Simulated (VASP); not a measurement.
Crystal: SrAl2.

```
CELL_PARAMETERS angstrom
4.49937 0.00000 0.00000
0.00000 4.49937 0.00000
0.00000 0.00000 7.82666
ATOMIC_POSITIONS crystal
Sr 0.50000 0.00000 0.32380
Sr 0.00000 0.50000 0.67620
Al 0.00000 0.00000 0.00000
Al 0.50000 0.50000 0.00000
Al 0.00000 0.50000 0.20442
Al 0.50000 0.00000 0.79558
```

* Program: VASP 6.6.1
* Task: relaxation of cell and atoms
* Functional: LDA
* Potentials or basis: VASP PAW LDA potentials, release 64 (Sr_sv, Al)
* Cutoff: 600 eV
* k mesh: 8 × 8 × 6
* Occupations: gaussian, width 0.1 eV
* Spin: no spin polarisation

At the start: pressure -2.6 GPa; volume 26.41 Å³/atom.

**Question.** Where does the relaxation end?

**Answer.** Over 10 steps the energy falls by 13.9 meV/atom and the volume is 24.74 Å³/atom (-6.3 %); space group P4/nmm (No. 129, to 0.1 Å) before and after.

The path:
```
step  energy change (eV)  largest force (eV/Å)  pressure (GPa)  volume (Å³)
   1              0.0000                0.1302           -2.63       158.45
   2             -0.0778                0.1522            0.24       148.71
   3             -0.0785                0.1346           -0.01       149.47
   4             -0.0784                0.1306           -0.07       149.64
   5             -0.0801                0.1021           -0.08       149.46
   6             -0.0830                0.0341           -0.06       148.93
   7             -0.0833                0.0311           -0.06       148.74
   8             -0.0835                0.0248            0.06       148.33
   9             -0.0835                0.0238            0.07       148.27
  10             -0.0836                0.0027            0.01       148.42
```

Final structure:
```xyz
6
Lattice="4.4043 0.0000 0.0000 0.0000 4.4043 0.0000 0.0000 0.0000 7.6513" Properties=species:S:1:pos:R:3 pbc="T T T"
Sr    2.2022    4.4043    2.4905
Sr    0.0000    2.2022    5.1608
Al    0.0000    0.0000    7.6513
Al    2.2022    2.2022    7.6513
Al    4.4043    2.2022    1.5928
Al    2.2022    0.0000    6.0585
```

Cost: the LDA cell relaxation behind this (6 atoms in its input) took 8.6 min (wall time) on one MPI rank of Intel Xeon 6975P-C (Granite Rapids). Launch command: `mpirun -np 1 vasp_std > vasp.out`. The host was shared with other jobs, which can slow a run.
